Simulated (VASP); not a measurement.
# Li17Br15 (a cell with a defect) in VASP: single point with PBE

Aim: the single point of Li17Br15 (a cell with a defect) with PBE.

All numbers are computed with VASP 6.6.1; they aren't measurements. Logs are shortened: lines on timing, memory, paths and dates and some standing lists are left out, and cuts for length are marked.

## Step 1: The cell of the first run

The cell holds a defect, 32 atoms: a = 9.542 Å, b = 9.542 Å, c = 9.542 Å, α = 109.47°, β = 109.47°, γ = 109.47°.

## Step 2: Single point, PBE, collinear spin

Input file INCAR:

```
PREC     = Accurate       # precision mode
ENCUT    = 650            # plane-wave cutoff, eV
EDIFF    = 1E-6           # SCF threshold, eV
ISMEAR   = 0              # smearing method
SIGMA    = 0.01           # smearing width, eV
LREAL    = Auto         
LASPH    = True           # aspherical terms in the spheres
NELM     = 200            # most SCF steps
ALGO     = Normal         # electronic algorithm
ISIF     = 2              # what is computed and relaxed
LWAVE    = False          # write WAVECAR
LCHARG   = False          # write CHGCAR
ISPIN    = 2              # spin polarisation
MAGMOM   = 0.143 0 0.143 0.143 0 0.143 0 0 0 0 0 0 0 0.143 0.143 0 0.143 0 0 0 0 0 0 0 0 0 0 0 0 0 0 0 # initial moments
LORBIT   = 11             # projections on sites
GGA      = PE             # functional
NBANDS   = 104            # bands
NELECT   = 157.0        
GGA_COMPAT= False
```

Input file KPOINTS:

```
Automatic mesh
0
Gamma
  2 2 2
  0.5 0.5 0.5
```

Input file POSCAR:

```
Li17Br15
1.0
    5.5088933364     -5.5088933364     -5.5088933364
   -5.5088933364     -5.5088933364      5.5088933364
   -5.5088933364      5.5088933364     -5.5088933364
Li Br
17 15
Direct
    0.2500000000      0.2464975269      0.4964975269
    0.2500000000      0.5000000000      0.2500000000
    0.2500000000      0.7535024731      0.0035024731
   -0.0035024731      0.2464975269      0.7500000000
    0.2500000000      0.0000000000      0.7500000000
   -0.0035024731      0.5000000000      0.4964975269
    0.0000000000      0.7500000000      0.2500000000
    0.7500000000      0.2500000000      0.0000000000
    1.0000000000      1.0000000000      1.0000000000
    0.7500000000      0.5000000000      0.7500000000
    0.7500000000      0.7500000000      0.5000000000
    0.5000000000      0.2500000000      0.2500000000
    0.7500000000      0.0000000000      0.2500000000
    0.5035024731      0.5000000000      0.0035024731
    0.5035024731      0.7535024731      0.7500000000
    0.5000000000      0.0000000000      0.5000000000
    0.2500000000      0.5000000000      0.7500000000
    0.2500000000      0.7537581479      0.4962418521
    0.2500000000      0.0000000000      0.2500000000
   -0.0037581479      0.5000000000      0.0037581479
    0.2500000000      0.2462418521      0.0037581479
   -0.0037581479      0.7537581479      0.7500000000
   -0.0037581479     -0.0075162958      0.4962418521
    0.7500000000      0.5000000000      0.2500000000
   -0.0037581479      0.2462418521      0.2424837042
    0.7575162958      0.7537581479      0.0037581479
    0.7500000000      0.0000000000      0.7500000000
    0.5037581479      0.5000000000      0.4962418521
    0.7424837042      0.2462418521      0.4962418521
    0.5037581479      0.7537581479      0.2575162958
    0.5037581479      0.0075162958      0.0037581479
    0.5037581479      0.2462418521      0.7500000000
```

Potentials or basis: VASP PAW PBE potentials, release 64 (Li_sv, Br).

On the command line:

```
$ cat potpaw_PBE.64/Li_sv/POTCAR potpaw_PBE.64/Br/POTCAR > POTCAR
$ mpirun -np 1 vasp_std > vasp.out
```

OUTCAR:

```text
PREC = Accurate
   ENCUT = 650
   EDIFF = 1E-6
   ISMEAR = 0
   LREAL = Auto
   LASPH = True
   NELM = 200
   ISIF = 2
   ISPIN = 2
   LORBIT = 11
   GGA = PE
   NELECT = 157.0

 ion  position               nearest neighbor table
   1  0.250  0.246  0.496-
   2  0.250  0.500  0.250-
   3  0.250  0.754  0.004-
   4  0.996  0.246  0.750-
   5  0.250  0.000  0.750-
   6  0.996  0.500  0.496-
[... 24 lines left out ...]
  31  0.504  0.008  0.004-
  32  0.504  0.246  0.750-

  LATTYP: Found a body centered cubic cell.
 ALAT       =    11.0177866728

  Lattice vectors:

 A1 = (   5.5088933364,  -5.5088933364,  -5.5088933364)
 A2 = (  -5.5088933364,  -5.5088933364,   5.5088933364)
 A3 = (  -5.5088933364,   5.5088933364,  -5.5088933364)

Analysis of symmetry for initial positions (statically):
=====================================================================
 Subroutine PRICEL returns:
 Original cell was already a primitive cell.

 Routine SETGRP: Setting up the symmetry group for a
 body centered cubic supercell.

 Subroutine GETGRP returns: Found 48 space group operations
 (whereof  8 operations were pure point group operations)
 out of a pool of 48 trial point group operations.

The static configuration has the point symmetry D_2d.
 The point group associated with its full space group is O_h .

Analysis of symmetry for dynamics (positions and initial velocities):
=====================================================================
 Subroutine PRICEL returns:
 Original cell was already a primitive cell.

 Routine SETGRP: Setting up the symmetry group for a
 body centered cubic supercell.

 Subroutine GETGRP returns: Found 48 space group operations
 (whereof  8 operations were pure point group operations)
 out of a pool of 48 trial point group operations.

The dynamic configuration has the point symmetry D_2d.
 The point group associated with its full space group is O_h .

Analysis of structural, dynamic, and magnetic symmetry:
=====================================================================
 Subroutine PRICEL returns:
 Original cell was already a primitive cell.

 Routine SETGRP: Setting up the symmetry group for a
 body centered cubic supercell.

 Subroutine GETGRP returns: Found 48 space group operations
 (whereof  8 operations were pure point group operations)
 out of a pool of 48 trial point group operations.

The overall configuration has the point symmetry D_2d.
 The point group associated with its full space group is O_h .

 Subroutine INISYM returns: Found 48 space group operations
 (whereof  8 operations are pure point group operations),
 and found     1 'primitive' translations

----------------------------------------------------------------------------------------

                                     Primitive cell

  volume of cell :     668.7335

  direct lattice vectors                    reciprocal lattice vectors
     5.508893336 -5.508893336 -5.508893336     0.000000000 -0.090762331 -0.090762331
    -5.508893336 -5.508893336  5.508893336    -0.090762331 -0.090762331  0.000000000
    -5.508893336  5.508893336 -5.508893336    -0.090762331  0.000000000 -0.090762331

  length of vectors
     9.541683152  9.541683152  9.541683152     0.128357319  0.128357319  0.128357319

  position of ions in fractional coordinates (direct lattice)
     0.250000000  0.246497527  0.496497527
     0.250000000  0.500000000  0.250000000
     0.250000000  0.753502473  0.003502473
     0.996497527  0.246497527  0.750000000
     0.250000000  0.000000000  0.750000000
     0.996497527  0.500000000  0.496497527
[... 24 lines left out ...]
     0.503758148  0.007516296  0.003758148
     0.503758148  0.246241852  0.750000000

  ion indices of the primitive-cell ions
   primitive index   ion index
                 1           1
                 2           2
                 3           3
[... 53 lines left out ...]

 Found      2 irreducible k-points:

 Following reciprocal coordinates:
            Coordinates               Weight
  0.250000  0.250000  0.250000      2.000000
 -0.250000  0.250000  0.250000      6.000000
   k-points           NKPTS =      2   k-points in BZ     NKDIM =      2   number of bands    NBANDS=    104
   number of dos      NEDOS =    301   number of ions     NIONS =     32
   total plane-waves  NPLWV = 512000
   dimension x,y,z NGX =    80 NGY =   80 NGZ =   80
   dimension x,y,z NGXF=   160 NGYF=  160 NGZF=  160
   ions per type =              17  15
   NGX,Y,Z   is equivalent  to a cutoff of  13.94, 13.94, 13.94 a.u.
   NGXF,Y,Z  is equivalent  to a cutoff of  27.88, 27.88, 27.88 a.u.
 SYSTEM =  unknown system
   PREC   = accura    normal or accurate (medium, high low for compatibility)
   ISTART =      0    job   : 0-new  1-cont  2-samecut
   ICHARG =      2    charge: 1-file 2-atom 10-const
   ISPIN  =      2    spin polarized calculation?
   LNONCOLLINEAR =      F non collinear calculations
   LSORBIT =      F    spin-orbit coupling
   LASPH  =      T    aspherical Exc in radial PAW
   ENCUT  =  650.0 eV  47.77 Ry    6.91 a.u.  19.84 19.84 19.84*2*pi/ulx,y,z
   NELM   =    200;   NELMIN=  2; NELMDL= -5     # of ELM steps
   EDIFF  = 0.1E-05   stopping-criterion for ELM
   LREAL  =      T    real-space projection
   EDIFFG = 0.1E-04   stopping-criterion for IOM
   NSW    =      0    number of steps for IOM
   IBRION =     -1    ionic relax: 0-MD 1-quasi-New 2-CG
   NFREE  =      0    steps in history (QN), initial steepest desc. (CG)
   ISIF   =      2    stress and relaxation
   ISYM   =      2    0-nonsym 1-usesym 2-fastsym
   POTIM  = 0.5000    time-step for ionic-motion
   TEBEG  =    0.0;   TEEND  =   0.0 temperature during run
   PSTRESS=    0.0 pullay stress
   NELECT =     157.0000    total number of electrons
   NUPDOWN=      -1.0000    fix difference up-down
   EMIN   =  10.00;   EMAX   =-10.00  energy-range for DOS
   EFERMI =   0.00;   METHOD = LEGACY
   ISMEAR =     0;   SIGMA  =   0.01  broadening in eV -4-tet -1-fermi 0-gaus
   EFERMI_NEDOS =   21; number of points for ismear=-14 and -15
   IALGO  =     38    algorithm
   IMIX   =      4    mixing-type and parameters
     AMIX     =   0.40;   BMIX     =  1.00
     AMIX_MAG =   1.60;   BMIX_MAG =  1.00
  volume/ion in A,a.u.               =      20.90       141.03
  Fermi-wavevector in a.u.,A,eV,Ry     =   1.009928  1.908487 13.877321  1.019954
  Thomas-Fermi vector in A             =   2.142886
   LORBIT       =     11    0 simple, 1 ext, 2 COOP (PROOUT), +10 PAW based schemes
   GGA     = PE    functional components
   LHFCALC =     F    Hartree Fock is set to
   AEXX    =    0.0000 exact exchange contribution
   IVDW    =     0    specifies the selected vdW correction
   LEPSILON=     F    determine dielectric tensor
   LRPA    =     F    only Hartree local field effects (RPA)
 spin polarized calculation
 Gauss-broadening in eV      SIGMA  =   0.01
  energy-cutoff  :      650.00
  volume of cell :      668.73
 maximum number of plane-waves:     25183
   NGX = 39   NGY = 39   NGZ = 39

 number of electron     156.9999988 magnetization       0.9999947

 Free energy of the ion-electron system (eV)
  ---------------------------------------------------
  ext. energy  EPLUGINS =         0.00000000
  ---------------------------------------------------
  free energy    TOTEN  =       -96.46910773 eV

  energy without entropy =      -96.46612855  energy(sigma->0) =      -96.46761814

 E-fermi :   5.0817     XC(G=0):  -8.3780

 val. band max:        4.9294000502   @ k =  -0.2500   0.2500   0.2500
 cond. band min:       5.0889981286   @ k =   0.2500   0.2500   0.2500
 fundamental gap:      0.1595980784
 Fermi energy:         5.0817329762

 spin component 1

 k-point     1 :       0.2500    0.2500    0.2500
  band No.  band energies     occupation
      1     -44.4678      1.00000
      2     -44.4678      1.00000
      3     -44.4678      1.00000
      4     -44.4678      1.00000
      5     -44.2824      1.00000
      6     -44.2824      1.00000
[... 175 lines left out ...]
     89       6.9346      0.00000
     90       7.2299      0.00000
 Fermi energy:         5.0817329762

 spin component 2

 k-point     1 :       0.2500    0.2500    0.2500
  band No.  band energies     occupation
      1     -44.4670      1.00000
      2     -44.4670      1.00000
      3     -44.4670      1.00000
      4     -44.4670      1.00000
      5     -44.2758      1.00000
      6     -44.2758      1.00000
[... 175 lines left out ...]
     89       7.0076      0.00000
     90       7.2644      0.00000
 [bands above 90 left out]

------------------------ aborting loop because EDIFF is reached ----------------------------------------

  FORCE on cell =-STRESS in cart. coord.  units (eV):
  Direction    XX          YY          ZZ          XY          YZ          ZX
  --------------------------------------------------------------------------------------
  -------------------------------------------------------------------------------------
  Total        9.6599709      9.6599709      9.6599709     -0.0000000     -0.0000000      0.0000000
  in kB       23.1437282     23.1437282     23.1437282     -0.0000000     -0.0000000      0.0000000
  external PRESSURE =      23.1437282 kB  Pullay stress =       0.0000000 kB

 VOLUME and BASIS-vectors are now :
 -----------------------------------------------------------------------------
  energy-cutoff  :      650.00
  volume of cell :      668.73
      direct lattice vectors                 reciprocal lattice vectors
     5.508893336 -5.508893336 -5.508893336     0.000000000 -0.090762331 -0.090762331
    -5.508893336 -5.508893336  5.508893336    -0.090762331 -0.090762331  0.000000000
    -5.508893336  5.508893336 -5.508893336    -0.090762331  0.000000000 -0.090762331

 POSITION                                       TOTAL-FORCE (eV/Angst)
 -----------------------------------------------------------------------------------
     -2.71586      0.00000     -2.75445        -0.029705     -0.000000     -0.000000
     -2.75445     -2.75445      0.00000         0.000000     -0.000000     -0.000000
     -2.79304     -5.50889      2.75445         0.029705     -0.000000     -0.000000
      0.00000     -2.71586     -8.26334         0.000000     -0.029705     -0.000000
     -2.75445      2.75445     -5.50889         0.000000     -0.000000     -0.000000
     -0.00000     -5.50889     -5.47030         0.000000     -0.000000     -0.029705
[... 24 lines left out ...]
      2.71304     -2.79585     -2.75445         0.003275      0.003275     -0.000000
     -2.71304      0.00000     -5.55030        -0.003275     -0.000000      0.003275
 -----------------------------------------------------------------------------------
    total drift:                                0.000000     -0.000000      0.000000

  FREE ENERGIE OF THE ION-ELECTRON SYSTEM (eV)
  ---------------------------------------------------
  free  energy   TOTEN  =       -96.4691077307 eV

  energy  without entropy=      -96.4661285504  energy(sigma->0) =      -96.46761814

 total charge

# of ion       s       p       d       tot
------------------------------------------
    1        2.010   0.036   0.000   2.047
    2        2.005   0.032   0.000   2.038
    3        2.010   0.036   0.000   2.047
    4        2.010   0.036   0.000   2.047
    5        2.005   0.032   0.000   2.038
    6        2.010   0.036   0.000   2.047
[... 24 lines left out ...]
   31        1.607   3.306   0.007   4.920
   32        1.607   3.306   0.007   4.920
--------------------------------------------------
tot         58.307  50.221   0.104 108.632

 magnetization (x)

# of ion       s       p       d       tot
------------------------------------------
    1        0.004   0.004   0.000   0.007
    2        0.000   0.000   0.000   0.000
    3        0.004   0.004   0.000   0.007
    4        0.004   0.004   0.000   0.007
    5        0.000   0.000   0.000   0.000
    6        0.004   0.004   0.000   0.007
[... 24 lines left out ...]
   31        0.003   0.001   0.001   0.005
   32        0.003   0.001   0.001   0.005
--------------------------------------------------
tot          0.069   0.072   0.015   0.157
```

Wall time 13 min (1 thread of Oxide Virtual Turin-like, shared host); peak memory 1.4 GiB.

What came out:

```
Free energy                                           : -96.4691 eV
Largest force                                         : 0.030 eV/Å
Net moment                                            : 1.00 μB per cell
Site moments                                          : Li +0.01, +0.00, +0.03 (each value once); Br +0.01, +0.00 (each value once) μB
Valence electrons inside the program's atomic spheres : Li 2.05, 2.04, 2.11 (each value once); Br 4.92, 4.93 (each value once)
```

Forces in eV/Å, atoms in the order of the input:
```
Li  -0.030  0.000  0.000
Li   0.000  0.000  0.000
Li   0.030  0.000  0.000
Li   0.000 -0.030  0.000
Li   0.000  0.000  0.000
Li   0.000  0.000 -0.030
Li   0.000  0.000  0.000
Li   0.000  0.000  0.000
Li   0.000  0.000  0.000
Li   0.000  0.000  0.000
Li   0.000  0.000  0.000
Li   0.000  0.000  0.000
Li   0.000  0.000  0.000
Li   0.000  0.000  0.030
Li   0.000  0.030  0.000
Li   0.000  0.000  0.000
Li   0.000  0.000  0.000
Br   0.000  0.003 -0.003
Br   0.000  0.000  0.000
Br   0.003 -0.003  0.000
Br   0.000 -0.003  0.003
Br   0.003  0.000 -0.003
Br  -0.003 -0.003  0.000
Br   0.000  0.000  0.000
Br  -0.003  0.000 -0.003
Br   0.000  0.003  0.003
Br   0.000  0.000  0.000
Br  -0.003  0.003  0.000
Br   0.000 -0.003 -0.003
Br   0.003  0.000  0.003
Br   0.003  0.003  0.000
Br  -0.003  0.000  0.003
```

Levels at points of the mesh, in eV from the Fermi level:
Spin up:
| k point | band 74 | band 75 | band 76 | band 77 | band 78 | band 79 | band 80 | band 81 | band 82 | band 83 |
| --- | --- | --- | --- | --- | --- | --- | --- | --- | --- | --- |
| (0.25, 0.25, 0.25) | -5.21 | -5.20 | -5.20 | -5.20 | -1.75 | 0.01 | 0.01 | 0.01 | 1.07 | 1.07 |
Spin down:
| k point | band 75 | band 76 | band 77 | band 78 | band 79 | band 80 | band 81 | band 82 |
| --- | --- | --- | --- | --- | --- | --- | --- | --- |
| (0.25, 0.25, 0.25) | -5.19 | -5.19 | -5.19 | -1.32 | 0.34 | 0.34 | 0.34 | 1.17 |

Caveat: the k points lie up to 0.40 Å⁻¹ apart; the cell carries a net charge on a neutralising background, which shifts energy and pressure; the cell is charged against a uniform background, so pressure and absolute levels hang on convention.
